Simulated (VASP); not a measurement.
Write the native input for VASP 6.6.1 that does the following.

```
Task                   : relaxation of cell and atoms
Functional             : LDA
Potentials or basis    : VASP PAW LDA potentials, release 64 (Ti_sv, Co)
Cutoff                 : 600 eV
k mesh                 : 10 × 10 × 10
Occupations            : gaussian, width 0.1 eV
Spin                   : no spin polarisation
Dipole correction      : no
Further INCAR settings : ALGO = Fast; EDIFF = 1e-06; IBRION = 2; EDIFFG = -0.005; NSW = 100; ISIF = 3
```

The structure of TiCo2 lies in POSCAR:

```
TiCo2
1.0
    0.0000000000      3.2442710342      3.2442710342
    3.2442710342      0.0000000000      3.2442710342
    3.2442710342      3.2442710342      0.0000000000
Ti Co
2 4
Direct
    0.5000000000      0.5000000000      0.5000000000
    0.7500000000      0.7500000000      0.7500000000
    0.1250000000      0.1250000000      0.1250000000
    0.6250000000      0.1250000000      0.1250000000
    0.1250000000      0.1250000000      0.6250000000
    0.1250000000      0.6250000000      0.1250000000
```

These files were run (other wordings do the same):

INCAR

```
SYSTEM = TiCo2
PREC = Accurate
ENCUT = 600
EDIFF = 1E-6
ISMEAR = 0
SIGMA = 0.1
LREAL = .False.
LASPH = .True.
NELM = 80
ALGO = Fast
ISIF = 3
LWAVE = .False.
LCHARG = .False.
IBRION = 2
NSW = 100
EDIFFG = -0.005
```

KPOINTS

```
regular mesh
0
Gamma
  10 10 10
  0 0 0
```

Potentials or basis: VASP PAW LDA potentials, release 64 (Ti_sv, Co).

The run is started by

```console
$ cat potpaw_LDA.64/Ti_sv/POTCAR potpaw_LDA.64/Co/POTCAR > POTCAR
$ mpirun -np 1 vasp_std > vasp.out
```

It gave:

```
Relaxed volume                        : 11.35 Å³/atom
Relaxed cell                          : a = 4.583 Å, b = 4.583 Å, c = 4.583 Å, α = 60.00°, β = 60.00°, γ = 60.00°
Space group after relaxing (to 0.1 Å) : Fd-3m (No. 227)
Energy gained by relaxing             : 0.1 meV/atom
Ionic steps                           : 3
Pressure after relaxing               : 0.1 GPa
Band gap on the k mesh                : zero (bands 30 and 31 overlap by 0.82 eV)
```

Caveat: the run has no spin polarisation.

Run time: 5.4 min on 1 thread of Intel(R) Xeon(R) 6975P-C (Granite Rapids) (shared host), peak memory 0.28 GiB.
